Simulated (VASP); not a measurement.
# InW2O6 (Fm-3m) in VASP: single point with PBE

Aim: the single point of InW2O6 with PBE.

Program: VASP 6.6.1. These are calculated values, not measurements. Logs are shortened: lines on timing, memory, paths and dates and some standing lists are left out, and cuts for length are marked.

## (1) The cell of the first run

It takes space group Fm-3m (No. 225, cubic). The conventional cell has a = 7.827 Å, b = 7.827 Å, c = 7.827 Å, α = 90.00°, β = 90.00°, γ = 90.00°. Within 3.6 Å of In (site symmetry m-3m) lie 12 O at 2.77 Å and 8 W at 3.39 Å. Within 2.6 Å of W (site symmetry -43m) lie 6 O at 1.96 Å. Within 2.6 Å of O (site symmetry mmm) lie 2 W at 1.96 Å.

## (2) Single point, PBE

Contents of INCAR:

```
  PREC = Accurate
  ENCUT = 1340
  EDIFF = 1E-6
  ISMEAR = -1
  SIGMA = 0.05
  LREAL = False
  LASPH = True
  NELM = 120
  ALGO = Normal
  ISIF = 2
  LWAVE = False
  LCHARG = False
  GGA = PE
  NBANDS = 48
  GGA_COMPAT = False
```

Contents of KPOINTS:

```
regular mesh
0
Gamma
  5 5 5
```

Contents of POSCAR:

```
InW2O6
1.0
    0.0000000000      3.9133953520      3.9133953520
    3.9133953520      0.0000000000      3.9133953520
    3.9133953520      3.9133953520      0.0000000000
In W O
1 2 6
Direct
    0.5000000000      0.5000000000      0.5000000000
    0.2500000000      0.2500000000      0.2500000000
    0.7500000000      0.7500000000      0.7500000000
    0.5000000000      0.5000000000      0.0000000000
    0.0000000000      0.0000000000      0.5000000000
    0.0000000000      0.5000000000      0.5000000000
    0.5000000000      0.0000000000      0.0000000000
    0.5000000000      0.0000000000      0.5000000000
    0.0000000000      0.5000000000      0.0000000000
```

Potentials or basis: VASP PAW PBE potentials, release 64 (In_d, W_sv, O_h).

Run with:

```sh
cat potpaw_PBE.64/In_d/POTCAR potpaw_PBE.64/W_sv/POTCAR potpaw_PBE.64/O_h/POTCAR > POTCAR
mpirun -np 1 vasp_std > vasp.out
```

OUTCAR:

```text
PREC = Accurate
   ENCUT = 1340
   EDIFF = 1E-6
   ISMEAR = -1
   LREAL = False
   LASPH = True
   NELM = 120
   ISIF = 2
   GGA = PE

 ion  position               nearest neighbor table
   1  0.500  0.500  0.500-   4 2.77   6 2.77   8 2.77   4 2.77   7 2.77   9 2.77   5 2.77   7 2.77
                             8 2.77   5 2.77   6 2.77   9 2.77   3 3.39   2 3.39   2 3.39   3 3.39
   2  0.250  0.250  0.250-   4 1.96   5 1.96   6 1.96   7 1.96   8 1.96   9 1.96   1 3.39   1 3.39
                             1 3.39   1 3.39
   3  0.750  0.750  0.750-   4 1.96   5 1.96   6 1.96   7 1.96   8 1.96   9 1.96   1 3.39   1 3.39
                             1 3.39   1 3.39
   4  0.500  0.500  0.000-   2 1.96   3 1.96   1 2.77   1 2.77
   5  0.000  0.000  0.500-   2 1.96   3 1.96   1 2.77   1 2.77
   6  0.000  0.500  0.500-   2 1.96   3 1.96   1 2.77   1 2.77
   7  0.500  0.000  0.000-   2 1.96   3 1.96   1 2.77   1 2.77
   8  0.500  0.000  0.500-   2 1.96   3 1.96   1 2.77   1 2.77
   9  0.000  0.500  0.000-   2 1.96   3 1.96   1 2.77   1 2.77

  LATTYP: Found a face centered cubic cell.
 ALAT       =     7.8267907040

  Lattice vectors:

 A1 = (   0.0000000000,   3.9133953520,   3.9133953520)
 A2 = (   3.9133953520,   0.0000000000,   3.9133953520)
 A3 = (   3.9133953520,   3.9133953520,   0.0000000000)

Analysis of symmetry for initial positions (statically):
=====================================================================
 Subroutine PRICEL returns:
 Original cell was already a primitive cell.

 Routine SETGRP: Setting up the symmetry group for a
 face centered cubic supercell.

 Subroutine GETGRP returns: Found 48 space group operations
 (whereof 48 operations were pure point group operations)
 out of a pool of 48 trial point group operations.

The static configuration has the point symmetry O_h .

Analysis of symmetry for dynamics (positions and initial velocities):
=====================================================================
 Subroutine PRICEL returns:
 Original cell was already a primitive cell.

 Routine SETGRP: Setting up the symmetry group for a
 face centered cubic supercell.

 Subroutine GETGRP returns: Found 48 space group operations
 (whereof 48 operations were pure point group operations)
 out of a pool of 48 trial point group operations.

The dynamic configuration has the point symmetry O_h .

 Subroutine INISYM returns: Found 48 space group operations
 (whereof 48 operations are pure point group operations),
[... 101 lines left out ...]
   ISIF   =      2    stress and relaxation
   ISYM   =      2    0-nonsym 1-usesym 2-fastsym
   POTIM  = 0.5000    time-step for ionic-motion
   TEBEG  =    0.0;   TEEND  =   0.0 temperature during run
   PSTRESS=    0.0 pullay stress
   NELECT =      77.0000    total number of electrons
   NUPDOWN=      -1.0000    fix difference up-down
   EMIN   =  10.00;   EMAX   =-10.00  energy-range for DOS
   EFERMI =   0.00;   METHOD = LEGACY
   ISMEAR =    -1;   SIGMA  =   0.05  broadening in eV -4-tet -1-fermi 0-gaus
   EFERMI_NEDOS =   21; number of points for ismear=-14 and -15
   IALGO  =     38    algorithm
   IMIX   =      4    mixing-type and parameters
     AMIX     =   0.40;   BMIX     =  1.00
     AMIX_MAG =   1.60;   BMIX_MAG =  1.00
  volume/ion in A,a.u.               =      13.32        89.88
  Fermi-wavevector in a.u.,A,eV,Ry     =   1.412564  2.669358 27.148194  1.995336
  Thomas-Fermi vector in A             =   2.534299
   LORBIT       =      0    0 simple, 1 ext, 2 COOP (PROOUT), +10 PAW based schemes
   GGA     = PE    functional components
   LHFCALC =     F    Hartree Fock is set to
   AEXX    =    0.0000 exact exchange contribution
   IVDW    =     0    specifies the selected vdW correction
   LEPSILON=     F    determine dielectric tensor
   LRPA    =     F    only Hartree local field effects (RPA)
 non-spin polarized calculation
  energy-cutoff  :     1340.00
  volume of cell :      119.86
 maximum number of plane-waves:     13392
 NGX is ok and might be reduce to    70

 number of electron      77.0000005 magnetization

 Free energy of the ion-electron system (eV)
  ---------------------------------------------------
  ext. energy  EPLUGINS =         0.00000000
  ---------------------------------------------------
  free energy    TOTEN  =       -74.80544287 eV

  energy without entropy =      -74.78721895  energy(sigma->0) =      -74.79633091

 E-fermi :   5.8748     XC(G=0): -10.6205

 val. band max:        5.7733944740   @ k =  -0.4000   0.4000   0.2000
 cond. band min:       5.9909144222   @ k =  -0.2000   0.2000   0.0000
 fundamental gap:      0.2175199482
 Fermi energy:         5.8747809497

 k-point     1 :       0.0000    0.0000    0.0000
  band No.  band energies     occupation
      1     -70.3130      2.00000
      2     -70.3119      2.00000
      3     -34.5310      2.00000
      4     -34.5310      2.00000
      5     -34.5310      2.00000
      6     -34.4779      2.00000
[... 499 lines left out ...]
     47      10.6353      0.00000
     48      11.1334      0.00000

------------------------ aborting loop because EDIFF is reached ----------------------------------------

  FORCE on cell =-STRESS in cart. coord.  units (eV):
  Direction    XX          YY          ZZ          XY          YZ          ZX
  --------------------------------------------------------------------------------------
  -------------------------------------------------------------------------------------
  Total        0.7528124      0.7528124      0.7528124      0.0000000      0.0000000      0.0000000
  in kB       10.0625067     10.0625067     10.0625067      0.0000000      0.0000000      0.0000000
  external PRESSURE =      10.0625067 kB  Pullay stress =       0.0000000 kB

 VOLUME and BASIS-vectors are now :
 -----------------------------------------------------------------------------
  energy-cutoff  :     1340.00
  volume of cell :      119.86
      direct lattice vectors                 reciprocal lattice vectors
     0.000000000  3.913395352  3.913395352    -0.127766289  0.127766289  0.127766289
     3.913395352  0.000000000  3.913395352     0.127766289 -0.127766289  0.127766289
     3.913395352  3.913395352  0.000000000     0.127766289  0.127766289 -0.127766289

 POSITION                                       TOTAL-FORCE (eV/Angst)
 -----------------------------------------------------------------------------------
      3.91340      3.91340      3.91340        -0.000000      0.000000     -0.000000
      1.95670      1.95670      1.95670         0.000000      0.000000      0.000000
      5.87009      5.87009      5.87009        -0.000000     -0.000000     -0.000000
      1.95670      1.95670      3.91340        -0.000000      0.000000     -0.000000
      1.95670      1.95670      0.00000        -0.000000      0.000000     -0.000000
      3.91340      1.95670      1.95670        -0.000000      0.000000     -0.000000
      0.00000      1.95670      1.95670        -0.000000      0.000000     -0.000000
      1.95670      3.91340      1.95670        -0.000000      0.000000     -0.000000
      1.95670      0.00000      1.95670        -0.000000      0.000000     -0.000000
 -----------------------------------------------------------------------------------
    total drift:                                0.000000     -0.000000     -0.000000

  FREE ENERGIE OF THE ION-ELECTRON SYSTEM (eV)
  ---------------------------------------------------
  free  energy   TOTEN  =       -74.8054428671 eV

  energy  without entropy=      -74.7872189508  energy(sigma->0) =      -74.79633091
```

OSZICAR:

```text
N       E                     dE             d eps       ncg     rms          rms(c)
DAV:   1     0.155753943358E+04    0.15575E+04   -0.68159E+04   960   0.366E+03
DAV:   2     0.244261354167E+03   -0.13133E+04   -0.12624E+04   968   0.900E+02
DAV:   3    -0.614766665681E+02   -0.30574E+03   -0.29058E+03  1304   0.304E+02
DAV:   4    -0.904349145892E+02   -0.28958E+02   -0.28444E+02  1232   0.891E+01
DAV:   5    -0.914569582815E+02   -0.10220E+01   -0.10159E+01  1368   0.175E+01    0.570E+01
DAV:   6    -0.756506488467E+02    0.15806E+02   -0.84196E+01  1232   0.496E+01    0.160E+01
DAV:   7    -0.751143837331E+02    0.53627E+00   -0.10708E+01  1184   0.176E+01    0.155E+01
DAV:   8    -0.748460529148E+02    0.26833E+00   -0.16642E+00  1152   0.897E+00    0.179E+00
DAV:   9    -0.748073261446E+02    0.38727E-01   -0.15148E-01  1272   0.287E+00    0.692E-01
DAV:  10    -0.748050195319E+02    0.23066E-02   -0.13568E-02  1264   0.685E-01    0.411E-01
DAV:  11    -0.748055926005E+02   -0.57307E-03   -0.33287E-03  1192   0.396E-01    0.142E-01
DAV:  12    -0.748054359696E+02    0.15663E-03   -0.78777E-04  1128   0.195E-01    0.651E-02
DAV:  13    -0.748054458271E+02   -0.98575E-05   -0.78990E-05  1496   0.549E-02    0.200E-02
DAV:  14    -0.748054443890E+02    0.14381E-05   -0.22514E-05  1256   0.284E-02    0.129E-02
DAV:  15    -0.748054429101E+02    0.14789E-05   -0.63821E-06  1064   0.155E-02    0.202E-03
DAV:  16    -0.748054428671E+02    0.42970E-07   -0.27940E-07   680   0.416E-03
   1 F= -.74805443E+02 E0= -.74796331E+02  d E =-.182239E-01
```

stdout:

```text
POSCAR found type information on POSCAR InW O
 POSCAR found :  3 types and       9 ions
 scaLAPACK will be used
 LDA part: xc-table for (Slater+PW92), standard interpolation
 POSCAR, INCAR and KPOINTS ok, starting setup
 FFT: planning ... GRIDC
 FFT: planning ... GRID_SOFT
 FFT: planning ... GRID
 WAVECAR not read
 entering main loop
```

It took 7.5 min on 1 thread of Intel Xeon Platinum 8488C (Sapphire Rapids), shared host; peak memory 0.79 GiB.

What came out:

| Item | Value |
| --- | --- |
| Free energy | -74.8054 eV |
| Pressure | 1.0 GPa |
| Band gap on the k mesh | zero (an odd number of electrons rules out a gap without spin polarisation) |

Levels at points of the mesh, in eV from the Fermi level:
```csv
k point,band 36,band 37,band 38,band 39,band 40,band 41
"(0.00, 0.00, 0.00)",-2.18,-2.18,-2.18,-1.04,-1.04,-1.04
```

Caveat: spin-orbit coupling is left out, which moves the levels of the heavy elements; an odd number of electrons without spin polarisation forces a metal; a magnetic or distorted state may lie lower.

The gap in the log of VASP goes by the Fermi energy; the results here count the filled bands.